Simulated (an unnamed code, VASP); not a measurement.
Two plane-wave programs on TaN

```
Ta N
1.0
     3.05000    0.00000    0.00000
    -1.52500    2.64138    0.00000
     0.00000    0.00000    4.94000
Ta N
2 2
Direct
  0.33333 0.66667 0.00000
  0.66667 0.33333 0.50000
  0.33333 0.66667 0.38500
  0.66667 0.33333 0.88500
```

Alike in both runs: task relaxation of cell and atoms; functional r2SCAN; k mesh 10 × 10 × 6; occupations fermi-dirac, width 0.05 eV; no spin polarisation; Hubbard terms Ta d U = 2.0 eV.

```csv
,VASP,unnamed code
version,VASP 6.6.1,unnamed code
potentials or method,"VASP PAW PBE potentials, release 64 (Ta_pv, N)",unnamed-code PAW
plane-wave cutoff (eV),600,500
valence electrons in the cell,32,36
```

```csv
,VASP,unnamed code,unnamed code less VASP
"gap on the k mesh at the Fermi level, each at its own relaxed structure (eV)",none,none,-
relaxed volume (Å³/atom),13.22,13.03,-0.192
relaxed length of the cell vector where the two differ most in proportion (Å),3.159,3.135,-0.0234
```

VASP's potentials were made for PBE, not for r2SCAN. The programs project onto different local orbitals, so the same U acts differently, and such runs can settle in different states. A gap of «none» marks a metal or a gap that the smearing closes. VASP's potentials hold 32 valence electrons a cell and the unnamed code's 36, so a difference there can come from the potentials and not from the codes.

Spin-orbit coupling is off throughout. Noted on VASP's run: the volume moved by over 15 %. Noted on the unnamed code's run: the volume moved by over 15 %; the plane-wave basis is chosen anew once the cell has moved, so the energies of steps on either side of that aren't comparable.

Time and hardware:

|  | VASP | unnamed code |
| --- | --- | --- |
| wall time | not given | 76 s |
| run on | 1 core | 2 threads |
| processor | Intel Xeon 6975P-C (Granite Rapids) | Arm Neoverse V2 |
| launch command | `mpirun -np 1 vasp_std > vasp.out` | `dft run input.yaml --threads 2 --pin off --max-ram 5632MiB --backend cpu --events-out ev --progress --plain --runs-dir out` |

Each time is that of a single run on a host shared with other jobs, which can slow it. The unnamed code's time covers its whole relaxation, of 14 steps. The unnamed code was a development build. These times show the scale of the cost.
